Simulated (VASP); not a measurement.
# Ge (Fm-3m) in VASP: notebook

Ge is run at these levels: r2SCAN; tasks: single point, relaxation of cell and atoms.

All numbers are computed with VASP 6.6.1; they aren't measurements. Logs are shortened: lines on timing, memory, paths and dates and some standing lists are left out, and cuts for length are marked.

**1. The cell of the first run**

It takes space group Fm-3m (No. 225, cubic). The conventional cell has a = 3.382 Å, b = 3.382 Å, c = 3.382 Å, α = 90.00°, β = 90.00°, γ = 90.00°. Ge (site symmetry m-3m) has 12 Ge at 2.39 Å within 3.2 Å.

This isn't the form of Ge at room conditions, which is diamond.

**2. Single point, r2SCAN**

Contents of POSCAR:

```
Ge
1.0
    0.0000000000      1.6912230373      1.6912230373
    1.6912230373      0.0000000000      1.6912230373
    1.6912230373      1.6912230373      0.0000000000
Ge
1
Direct
    0.0000000000      0.0000000000      0.0000000000
```

Contents of INCAR.step1:

```
SYSTEM = Ge
PREC = Accurate
ENCUT = 550
ISMEAR = 0
SIGMA = 0.1
LREAL = .False.
LASPH = .True.
NELM = 120
NBANDS = 13
GGA = PE
ALGO = Normal
EDIFF = 1E-5
LWAVE = .True.
LCHARG = .False.
GGA_COMPAT = .False.
```

Contents of INCAR.step2:

```
SYSTEM = Ge
PREC = Accurate
ENCUT = 550
EDIFF = 1E-6
ISMEAR = 0
SIGMA = 0.1
LREAL = .False.
LASPH = .True.
NELM = 120
ALGO = Normal
ISIF = 2
LWAVE = .False.
LCHARG = .False.
METAGGA = R2SCAN
LMIXTAU = .True.
NBANDS = 13
ISTART = 1
GGA_COMPAT = .False.
```

Contents of KPOINTS:

```
regular mesh
0
Gamma
  10 10 10
  0 0 0
```

Potentials or basis: VASP PAW PBE potentials, release 64 (Ge_d).

Started as:

```console
$ cat potpaw_PBE.64/Ge_d/POTCAR > POTCAR
$ cp INCAR.step1 INCAR
$ mpirun -np 1 vasp_std > vasp.out
$ cp INCAR.step2 INCAR
$ mpirun -np 1 vasp_std > vasp.out
```

OUTCAR:

```text
SYSTEM = Ge
   PREC = Accurate
   ENCUT = 550
   EDIFF = 1E-6
   ISMEAR = 0
   LREAL = .False.
   LASPH = .True.
   NELM = 120
   ISIF = 2
   METAGGA = R2SCAN
   ISTART = 1

 ion  position               nearest neighbor table
   1  0.000  0.000  0.000-

  LATTYP: Found a face centered cubic cell.
 ALAT       =     3.3824460746

  Lattice vectors:

 A1 = (   0.0000000000,   1.6912230373,   1.6912230373)
 A2 = (   1.6912230373,   0.0000000000,   1.6912230373)
 A3 = (   1.6912230373,   1.6912230373,   0.0000000000)

Analysis of symmetry for initial positions (statically):
=====================================================================
 Subroutine PRICEL returns:
 Original cell was already a primitive cell.

 Routine SETGRP: Setting up the symmetry group for a
 face centered cubic supercell.

 Subroutine GETGRP returns: Found 48 space group operations
 (whereof 48 operations were pure point group operations)
 out of a pool of 48 trial point group operations.

The static configuration has the point symmetry O_h .

Analysis of symmetry for dynamics (positions and initial velocities):
=====================================================================
 Subroutine PRICEL returns:
 Original cell was already a primitive cell.

 Routine SETGRP: Setting up the symmetry group for a
 face centered cubic supercell.

 Subroutine GETGRP returns: Found 48 space group operations
 (whereof 48 operations were pure point group operations)
 out of a pool of 48 trial point group operations.

The dynamic configuration has the point symmetry O_h .

 Subroutine INISYM returns: Found 48 space group operations
 (whereof 48 operations are pure point group operations),
 and found     1 'primitive' translations

----------------------------------------------------------------------------------------

                                     Primitive cell

  volume of cell :       9.6746

  direct lattice vectors                    reciprocal lattice vectors
     0.000000000  1.691223037  1.691223037    -0.295644033  0.295644033  0.295644033
     1.691223037  0.000000000  1.691223037     0.295644033 -0.295644033  0.295644033
     1.691223037  1.691223037  0.000000000     0.295644033  0.295644033 -0.295644033

  length of vectors
     2.391750556  2.391750556  2.391750556     0.512070487  0.512070487  0.512070487

  position of ions in fractional coordinates (direct lattice)
     0.000000000  0.000000000  0.000000000

  ion indices of the primitive-cell ions
   primitive index   ion index
[... 76 lines left out ...]
   NSW    =      0    number of steps for IOM
   IBRION =     -1    ionic relax: 0-MD 1-quasi-New 2-CG
   NFREE  =      0    steps in history (QN), initial steepest desc. (CG)
   ISIF   =      2    stress and relaxation
   ISYM   =      2    0-nonsym 1-usesym 2-fastsym
   POTIM  = 0.5000    time-step for ionic-motion
   TEBEG  =    0.0;   TEEND  =   0.0 temperature during run
   PSTRESS=    0.0 pullay stress
   NELECT =      14.0000    total number of electrons
   NUPDOWN=      -1.0000    fix difference up-down
   EMIN   =  10.00;   EMAX   =-10.00  energy-range for DOS
   EFERMI =   0.00;   METHOD = LEGACY
   ISMEAR =     0;   SIGMA  =   0.10  broadening in eV -4-tet -1-fermi 0-gaus
   EFERMI_NEDOS =   21; number of points for ismear=-14 and -15
   IALGO  =     38    algorithm
   IMIX   =      4    mixing-type and parameters
     AMIX     =   0.40;   BMIX     =  1.00
     AMIX_MAG =   1.60;   BMIX_MAG =  1.00
  volume/ion in A,a.u.               =       9.67        65.29
  Fermi-wavevector in a.u.,A,eV,Ry     =   1.851711  3.499227 46.652132  3.428835
  Thomas-Fermi vector in A             =   2.901620
   LORBIT       =      0    0 simple, 1 ext, 2 COOP (PROOUT), +10 PAW based schemes
   METAGGA = R2SCAN    functional components
   LHFCALC =     F    Hartree Fock is set to
   AEXX    =    0.0000 exact exchange contribution
   IVDW    =     0    specifies the selected vdW correction
   LEPSILON=     F    determine dielectric tensor
   LRPA    =     F    only Hartree local field effects (RPA)
 non-spin polarized calculation
 Gauss-broadening in eV      SIGMA  =   0.10
  energy-cutoff  :      550.00
  volume of cell :        9.67
 maximum number of plane-waves:       295
   NGX =  9   NGY =  9   NGZ =  9

 number of electron      14.0000015 magnetization

 Free energy of the ion-electron system (eV)
  ---------------------------------------------------
  ext. energy  EPLUGINS =         0.00000000
  ---------------------------------------------------
  free energy    TOTEN  =       -10.07532206 eV

  energy without entropy =      -10.07277682  energy(sigma->0) =      -10.07404944

 E-fermi :  17.0776     XC(G=0): -16.9305

 val. band max:       17.0283765526   @ k =   0.4000   0.2000   0.1000
 cond. band min:      17.2912525639   @ k =  -0.3000   0.3000   0.1000
 fundamental gap:      0.2628760112
 Fermi energy:        17.0775570492

 k-point     1 :       0.0000    0.0000    0.0000
  band No.  band energies     occupation
      1     -10.0282      2.00000
      2     -10.0282      2.00000
      3     -10.0282      2.00000
      4      -9.6751      2.00000
      5      -9.6751      2.00000
      6      -5.2912      2.00000
      7      34.6309      0.00000
      8      34.8878      0.00000
      9      34.8878      0.00000
     10      34.8878      0.00000
     11      37.3222      0.00000
     12      37.3222      0.00000
     13      37.3222      0.00000
[... 354 lines left out ...]
  band No.  band energies     occupation
      1     -10.3851      2.00000
      2     -10.1945      2.00000
      3      -9.5698      2.00000
      4      -9.5313      2.00000
      5      -9.4110      2.00000
      6       2.1325      2.00000
      7      18.9669      0.00000
      8      19.5824      0.00000
      9      22.7002      0.00000
     10      27.0170      0.00000
     11      31.5336      0.00000
     12      50.5545      0.00000
     13      52.5143      0.00000

 [... further k-points ...]
[... 5 lines left out ...]
  --------------------------------------------------------------------------------------
  -------------------------------------------------------------------------------------
  Total       12.4603798     12.4603798     12.4603798     -0.0000000     -0.0000000      0.0000000
  in kB     2063.5225009   2063.5225009   2063.5225009     -0.0000000     -0.0000000      0.0000000
  external PRESSURE =    2063.5225009 kB  Pullay stress =       0.0000000 kB

 VOLUME and BASIS-vectors are now :
 -----------------------------------------------------------------------------
  energy-cutoff  :      550.00
  volume of cell :        9.67
      direct lattice vectors                 reciprocal lattice vectors
     0.000000000  1.691223037  1.691223037    -0.295644033  0.295644033  0.295644033
     1.691223037  0.000000000  1.691223037     0.295644033 -0.295644033  0.295644033
     1.691223037  1.691223037  0.000000000     0.295644033  0.295644033 -0.295644033

 POSITION                                       TOTAL-FORCE (eV/Angst)
 -----------------------------------------------------------------------------------
      0.00000      0.00000      0.00000         0.000000      0.000000     -0.000000
 -----------------------------------------------------------------------------------
    total drift:                                0.000000     -0.000000      0.000000

  FREE ENERGIE OF THE ION-ELECTRON SYSTEM (eV)
  ---------------------------------------------------
  free  energy   TOTEN  =       -10.0753220611 eV

  energy  without entropy=      -10.0727768175  energy(sigma->0) =      -10.07404944
```

OUTCAR.step1:

```text
SYSTEM = Ge
   PREC = Accurate
   ENCUT = 550
   ISMEAR = 0
   LREAL = .False.
   LASPH = .True.
   NELM = 120
[... 600 lines left out ...]
 -----------------------------------------------------------------------------------
      0.00000      0.00000      0.00000         0.000000      0.000000      0.000000
 -----------------------------------------------------------------------------------
    total drift:                                0.000000     -0.000000      0.000000

  FREE ENERGIE OF THE ION-ELECTRON SYSTEM (eV)
  ---------------------------------------------------
  free  energy   TOTEN  =        -0.7220405124 eV

  energy  without entropy=       -0.7194064129  energy(sigma->0) =       -0.72072346
```

OSZICAR.step1:

```text
N       E                     dE             d eps       ncg     rms          rms(c)
DAV:   1     0.582845105686E+02    0.58285E+02   -0.65565E+03  1451   0.358E+03
DAV:   2     0.174358193472E+01   -0.56541E+02   -0.53564E+02  1297   0.397E+02
DAV:   3    -0.843381618549E+00   -0.25870E+01   -0.25771E+01  1445   0.558E+01
DAV:   4    -0.859125422134E+00   -0.15744E-01   -0.15742E-01  1417   0.417E+00
DAV:   5    -0.859194325453E+00   -0.68903E-04   -0.68904E-04  1455   0.278E-01    0.401E+00
DAV:   6    -0.780389299127E+00    0.78805E-01   -0.71300E-03  1502   0.175E+00    0.229E+00
DAV:   7    -0.722115705872E+00    0.58274E-01   -0.22077E-02  1425   0.193E+00    0.169E-01
DAV:   8    -0.722046886263E+00    0.68820E-04   -0.84238E-04  1589   0.990E-01    0.361E-02
DAV:   9    -0.722040512391E+00    0.63739E-05   -0.93169E-05  1490   0.223E-01
   1 F= -.72204051E+00 E0= -.72072346E+00  d E =-.263410E-02
```

Wall time 32 s (1 thread of AMD EPYC 7R43 (Zen 3), shared host); peak memory 0.09 GiB.

What came out:

* Free energy: -10.0753 eV
* Pressure: 206.4 GPa
* Band gap on the k mesh: zero (bands 7 and 8 overlap by 21.46 eV)

Levels at points of the mesh, in eV from the Fermi level:
| k point | band 4 | band 5 | band 6 | band 7 | band 8 | band 9 | band 10 | band 11 |
| --- | --- | --- | --- | --- | --- | --- | --- | --- |
| (0.00, 0.00, 0.00) | -26.75 | -26.75 | -22.37 | 17.55 | 17.81 | 17.81 | 17.81 | 20.24 |
| (0.50, 0.00, 0.00) | -26.47 | -26.47 | -12.04 | -10.59 | 13.40 | 13.40 | 16.15 | 17.58 |
| (0.50, 0.50, 0.00) | -26.41 | -26.41 | -9.47 | -5.83 | 3.80 | 3.80 | 7.49 | 11.16 |

Caveat: the cell stands under pressure; the PAW data sets were made with another functional, which shifts forces and pressure a little.

**3. Single point, r2SCAN**

This run uses another cell than the first one, of 18.88 Å³/atom.

Contents of POSCAR:

```
Ge
1.0
    0.0000000000      2.1136142158      2.1136142158
    2.1136142158      0.0000000000      2.1136142158
    2.1136142158      2.1136142158      0.0000000000
Ge
1
Direct
    0.0000000000      0.0000000000      0.0000000000
```

Contents of INCAR.step1:

```
SYSTEM = Ge
  PREC = Accurate
  ENCUT = 550
  ISMEAR = 0
  SIGMA = 0.1
  LREAL = .FALSE.
  LASPH = .TRUE.
  NELM = 120
  NBANDS = 13
  GGA = PE
  ALGO = Normal
  EDIFF = 1E-5
  LWAVE = .TRUE.
  LCHARG = .FALSE.
  GGA_COMPAT = .FALSE.
```

Contents of INCAR.step2:

```
SYSTEM = Ge
  PREC = Accurate
  ENCUT = 550
  EDIFF = 1E-6
  ISMEAR = 0
  SIGMA = 0.1
  LREAL = .FALSE.
  LASPH = .TRUE.
  NELM = 120
  ALGO = Normal
  ISIF = 2
  LWAVE = .FALSE.
  LCHARG = .FALSE.
  METAGGA = R2SCAN
  LMIXTAU = .TRUE.
  NBANDS = 13
  ISTART = 1
  GGA_COMPAT = .FALSE.
```

Contents of KPOINTS:

```
regular mesh
0
G
  10 10 10
  0 0 0
```

Potentials or basis: VASP PAW PBE potentials, release 64 (Ge_d).

Started as:

```console
$ cat potpaw_PBE.64/Ge_d/POTCAR > POTCAR
$ cp INCAR.step1 INCAR
$ mpirun -np 1 vasp_std > vasp.out
$ cp INCAR.step2 INCAR
$ mpirun -np 1 vasp_std > vasp.out
```

OUTCAR:

```text
SYSTEM = Ge
   PREC = Accurate
   ENCUT = 550
   EDIFF = 1E-6
   ISMEAR = 0
   LREAL = .FALSE.
   LASPH = .TRUE.
   NELM = 120
   ISIF = 2
   METAGGA = R2SCAN
   ISTART = 1

 ion  position               nearest neighbor table
   1  0.000  0.000  0.000-

  LATTYP: Found a face centered cubic cell.
 ALAT       =     4.2272284316

  Lattice vectors:

 A1 = (   0.0000000000,   2.1136142158,   2.1136142158)
 A2 = (   2.1136142158,   0.0000000000,   2.1136142158)
 A3 = (   2.1136142158,   2.1136142158,   0.0000000000)

Analysis of symmetry for initial positions (statically):
[... 553 lines left out ...]
      6      -2.7298      2.00000
      7       6.8265      0.39517
      8       8.9915      0.00000
      9      10.4265      0.00000
     10      14.7982      0.00000
     11      16.6406      0.00000
     12      29.4742      0.00000
     13      30.3812      0.00000

 [... further k-points ...]
[... 5 lines left out ...]
  --------------------------------------------------------------------------------------
  -------------------------------------------------------------------------------------
  Total        0.0065842      0.0065842      0.0065842      0.0000000     -0.0000000      0.0000000
  in kB        0.5586107      0.5586107      0.5586107      0.0000000     -0.0000000      0.0000000
  external PRESSURE =       0.5586107 kB  Pullay stress =       0.0000000 kB

 VOLUME and BASIS-vectors are now :
 -----------------------------------------------------------------------------
  energy-cutoff  :      550.00
  volume of cell :       18.88
      direct lattice vectors                 reciprocal lattice vectors
     0.000000000  2.113614216  2.113614216    -0.236561619  0.236561619  0.236561619
     2.113614216  0.000000000  2.113614216     0.236561619 -0.236561619  0.236561619
     2.113614216  2.113614216  0.000000000     0.236561619  0.236561619 -0.236561619

 POSITION                                       TOTAL-FORCE (eV/Angst)
 -----------------------------------------------------------------------------------
      0.00000      0.00000      0.00000         0.000000      0.000000      0.000000
 -----------------------------------------------------------------------------------
    total drift:                                0.000000     -0.000000     -0.000000

  FREE ENERGIE OF THE ION-ELECTRON SYSTEM (eV)
  ---------------------------------------------------
  free  energy   TOTEN  =       -13.2893503198 eV

  energy  without entropy=      -13.2830333232  energy(sigma->0) =      -13.28619182
```

OUTCAR.step1:

```text
SYSTEM = Ge
   PREC = Accurate
   ENCUT = 550
   ISMEAR = 0
   LREAL = .FALSE.
   LASPH = .TRUE.
   NELM = 120
[... 600 lines left out ...]
 -----------------------------------------------------------------------------------
      0.00000      0.00000      0.00000         0.000000     -0.000000      0.000000
 -----------------------------------------------------------------------------------
    total drift:                               -0.000000     -0.000000      0.000000

  FREE ENERGIE OF THE ION-ELECTRON SYSTEM (eV)
  ---------------------------------------------------
  free  energy   TOTEN  =        -4.1792317477 eV

  energy  without entropy=       -4.1733369072  energy(sigma->0) =       -4.17628433
```

Run time: 48 s. Hardware: 1 thread of AMD EPYC 7R43 (Zen 3), shared host; peak memory 0.11 GiB.

What came out:

| Property | Result |
| --- | --- |
| Free energy | -13.2894 eV |
| Pressure | 0.1 GPa |
| Band gap on the k mesh | zero (bands 7 and 8 overlap by 11.88 eV) |

Levels at points of the mesh, in eV from the Fermi level:
| k point | band 5 | band 6 | band 7 | band 8 | band 9 | band 10 |
| --- | --- | --- | --- | --- | --- | --- |
| (0.00, 0.00, 0.00) | -25.52 | -13.96 | 9.41 | 9.41 | 9.41 | 14.67 |
| (0.50, 0.00, 0.00) | -25.47 | -8.33 | -5.94 | 7.19 | 7.19 | 12.86 |
| (0.50, 0.50, 0.00) | -25.46 | -5.79 | -4.69 | 2.68 | 2.68 | 6.93 |

Caveat: the PAW data sets were made with another functional, which shifts forces and pressure a little.

**4. Relaxation of cell and atoms, r2SCAN**

Contents of POSCAR:

```
Ge
1.0
    0.0000000000      1.6912230373      1.6912230373
    1.6912230373      0.0000000000      1.6912230373
    1.6912230373      1.6912230373      0.0000000000
Ge
1
Direct
    0.0000000000      0.0000000000      0.0000000000
```

Contents of INCAR.step1:

```
SYSTEM = Ge
PREC     = Accurate       ! precision mode
ENCUT    = 550            ! plane-wave cutoff, eV
ISMEAR   = 0              ! smearing method
SIGMA    = 0.1            ! smearing width, eV
LREAL    = .FALSE.        ! projectors in reciprocal space
LASPH    = .TRUE.         ! aspherical terms in the spheres
NELM     = 120            ! most SCF steps
GGA      = PE             ! functional
ALGO     = Normal         ! electronic algorithm
EDIFF    = 1E-5           ! SCF threshold, eV
LWAVE    = .TRUE.         ! write WAVECAR
LCHARG   = .FALSE.        ! write CHGCAR
GGA_COMPAT= .FALSE.      
IBRION   = 2              ! ionic algorithm
ISIF     = 3              ! what is computed and relaxed
EDIFFG   = -0.005         ! ionic threshold
NELMIN   = 4            
NSW      = 100            ! ionic steps
```

Contents of INCAR.step2:

```
SYSTEM = Ge
PREC     = Accurate       ! precision mode
ENCUT    = 550            ! plane-wave cutoff, eV
EDIFF    = 1E-7           ! SCF threshold, eV
ISMEAR   = 0              ! smearing method
SIGMA    = 0.1            ! smearing width, eV
LREAL    = .FALSE.        ! projectors in reciprocal space
LASPH    = .TRUE.         ! aspherical terms in the spheres
NELM     = 120            ! most SCF steps
ALGO     = Normal         ! electronic algorithm
ISIF     = 3              ! what is computed and relaxed
LWAVE    = .FALSE.        ! write WAVECAR
LCHARG   = .FALSE.        ! write CHGCAR
METAGGA  = R2SCAN         ! meta-GGA
LMIXTAU  = .TRUE.       
IBRION   = 2              ! ionic algorithm
NSW      = 80             ! ionic steps
EDIFFG   = -0.05          ! ionic threshold
ISTART   = 1            
GGA_COMPAT= .FALSE.      
NELMIN   = 4
```

Contents of KPOINTS:

```
Automatic mesh
0
G
  10 10 10
  0 0 0
```

Started as:

```console
$ cat potpaw_PBE.64/Ge_d/POTCAR > POTCAR
$ cp INCAR.step1 INCAR
$ mpirun -np 1 vasp_std > vasp.out
$ cp INCAR.step2 INCAR
$ mpirun -np 1 vasp_std > vasp.out
```

Run time: 3.8 min. Hardware: 1 thread of AMD EPYC 7R43 (Zen 3), shared host; peak memory 0.09 GiB.

Results (log left out):

```yaml
Free_energy: -13.2658 eV
Relaxed_volume: 19.00 Å³/atom
Relaxed_cell: a = 2.995 Å, b = 2.995 Å, c = 2.995 Å, α = 60.00°, β = 60.00°, γ = 60.00°
Space_group_after_relaxing_to_0.1_Å: Fm-3m (No. 225)
Energy_gained_by_relaxing: 3190.5 meV/atom
Ionic_steps: 5
Pressure_after_relaxing: -0.3 GPa
Band_gap_on_the_k_mesh: zero (bands 7 and 8 overlap by 11.80 eV)
```

The path:
```
step  energy change (eV)  largest force (eV/Å)  pressure (GPa)  volume (Å³)
   1              0.0000                0.0000          206.16         9.67
   2              0.0062                0.0000          -61.01        39.67
   3             -3.1167                0.0000           -7.30        21.98
   4             -3.1609                0.0000           -4.90        20.82
   5             -3.1905                0.0000           -0.26        19.00
```

Final structure:
```
Ge
1.0
     0.00000    2.11782    2.11782
     2.11782    0.00000    2.11782
     2.11782    2.11782    0.00000
Ge
1
Direct
  0.00000 0.00000 0.00000
```

Levels at points of the mesh, in eV from the Fermi level:
| k point | band 4 | band 5 | band 6 | band 7 | band 8 | band 9 | band 10 | band 11 |
| --- | --- | --- | --- | --- | --- | --- | --- | --- |
| (0.00, 0.00, 0.00) | -25.50 | -25.50 | -13.90 | 9.36 | 9.36 | 9.36 | 14.63 | 14.63 |
| (0.50, 0.00, 0.00) | -25.45 | -25.45 | -8.31 | -5.90 | 7.15 | 7.15 | 12.80 | 13.27 |
| (0.50, 0.50, 0.00) | -25.44 | -25.44 | -5.79 | -4.66 | 2.67 | 2.67 | 6.93 | 6.99 |

Caveat: the volume moved by over 15 % at a fixed basis, so the end points are rough; the PAW data sets were made with another functional, which shifts forces and pressure a little.

**5. Summary**

| task | cell | gap on the mesh (eV) | pressure (GPa) |
| --- | --- | --- | --- |
| single point | a = 2.392 Å, angles 60.0°, 1 atom | none | 206.4 |
| single point | a = 2.989 Å, angles 60.0°, 1 atom | none | 0.1 |
| relaxation of cell and atoms | relaxed from a = 2.392 Å, angles 60.0°, 1 atom | none | -0.3 |

Alike in all rows: level r2SCAN; potentials or basis VASP PAW PBE potentials, release 64 (Ge_d); no spin polarisation; k mesh 10 × 10 × 10; cutoff (eV) 550; smearing gaussian 0.1 eV.

Caveats: the PAW data sets were made with another functional, which shifts forces and pressure a little; the cell stands under pressure (at least some runs); the volume moved by over 15 % at a fixed basis, so the end points are rough (at least some runs).

Total energies depend on the potentials used, so only differences within one code and one set of settings carry meaning.

The gap in the log of VASP goes by the Fermi energy; the results here count the filled bands.